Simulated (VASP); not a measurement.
# RbCl: electric field gradients with PBE

The system is RbCl.

```xyz
2
Lattice="0.0000 3.3171 3.3171 3.3171 0.0000 3.3171 3.3171 3.3171 0.0000" Properties=species:S:1:pos:R:3 pbc="T T T"
Rb    0.0000    0.0000    0.0000
Cl    3.3171    3.3171    3.3171
```

```
Program                : VASP 6.6.1
Task                   : electric field gradients
Functional             : PBE
Potentials or basis    : VASP PAW PBE potentials, release 64 (Rb_sv, Cl)
Cutoff                 : 400 eV
k mesh                 : 6 × 6 × 6
Occupations            : fermi-dirac, width 0.03 eV
Spin                   : no spin polarisation
Dipole correction      : no
Further INCAR settings : ALGO = Normal; EDIFF = 1e-08; NBANDS = 15
```

| Property | Result |
| --- | --- |
| Pressure | 0.4 GPa |
| Band gap on the k mesh | 4.92 eV |
| Largest electric field gradient by atom | under 0.05 V/Å² on every atom |

Levels at points of the mesh, in eV from the valence-band top:
```
           k point  band 6  band 7  band 8  band 9  band 10  band 11
(0.00, 0.00, 0.00)    0.00    0.00    0.00    4.92     7.98     7.98
(0.50, 0.00, 0.00)   -0.83   -0.32   -0.32    7.67     7.88    10.06
(0.50, 0.50, 0.00)   -0.32   -0.10   -0.10    6.22     7.96     9.58
```

Run time: 23 s on 1 thread of Intel Xeon 8259CL, with other jobs on the host, peak memory 0.17 GiB.
